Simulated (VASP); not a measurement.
# Pb: single point with PBE

The system is Pb.

```
Pb
1.0
     0.00000    2.47502    2.47502
     2.47502    0.00000    2.47502
     2.47502    2.47502    0.00000
Pb
1
Direct
  0.00000 0.00000 0.00000
```

```yaml
Program: VASP 6.6.1
Task: single point
Functional: PBE
Potentials_or_basis: VASP PAW PBE potentials, release 64 (Pb_d)
Cutoff: 500 eV
k_mesh: 12 × 12 × 12
Occupations: gaussian, width 0.1 eV
Spin: no spin polarisation
```

| Property | Result |
| --- | --- |
| Pressure | 2.6 GPa |
| Band gap on the k mesh | zero (bands 7 and 8 overlap by 8.96 eV) |

Levels at points of the mesh, in eV from the Fermi level:
| k point | band 4 | band 5 | band 6 | band 7 | band 8 | band 9 | band 10 | band 11 |
| --- | --- | --- | --- | --- | --- | --- | --- | --- |
| (0.00, 0.00, 0.00) | -16.97 | -16.97 | -11.80 | 7.38 | 7.38 | 7.38 | 9.72 | 11.30 |
| (0.50, 0.00, 0.00) | -16.84 | -16.84 | -8.17 | -4.25 | 5.54 | 5.54 | 9.20 | 9.42 |
| (0.50, 0.50, 0.00) | -16.80 | -16.80 | -6.76 | -3.31 | 2.01 | 2.01 | 5.34 | 6.61 |

It took 21 s on 1 thread of Intel Xeon 8481C, on a shared host, peak memory 0.17 GiB.

Caveat: spin-orbit coupling is left out, which moves the levels of the heavy elements.
